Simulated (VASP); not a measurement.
**RuBrCl: single point with r2SCAN**

System: RuBrCl, a slab with vacuum.

```
Ru Cl Br
1.0
     3.66165    0.00000    0.00000
    -1.83082    3.17108    0.00000
     0.00000    0.00000   29.95563
Ru Cl Br
1 1 1
Direct
  0.00000 0.00000 0.30146
  0.33333 0.66667 0.34315
  0.66667 0.33333 0.25672
```

```yaml
Program: VASP 6.6.1
Task: single point
Functional: r2SCAN
Potentials_or_basis: VASP PAW PBE potentials, release 64 (Ru_pv, Cl, Br)
Cutoff: 520 eV
k_mesh: 12 × 12 × 1
Occupations: gaussian, width 0.01 eV
Spin: no spin polarisation
Dipole_correction: yes
Further_INCAR_settings: ALGO = Normal; EDIFF = 1e-06; NBANDS = 21
```

```
Largest force          : 0.026 eV/Å
Band gap on the k mesh : 1.62 eV
```

Forces in eV/Å, atoms in the order of the input:
```
Ru   0.000  0.000 -0.007
Cl   0.000  0.000  0.026
Br   0.000  0.000 -0.019
```

Levels at points of the mesh, in eV from the valence-band top:
```
           k point  band 12  band 13  band 14  band 15  band 16  band 17
(0.00, 0.00, 0.00)    -1.13    -1.13    -0.17     2.27     2.27     4.39
(0.50, 0.00, 0.00)    -1.10    -0.40    -0.24     2.26     2.39     5.94
```

Wall time 24 min on 1 thread of Oxide Virtual Turin-like Processor, with other jobs on the host, peak memory 0.52 GiB.

Caveat: the PAW data sets were made with another functional, which shifts forces and pressure a little.
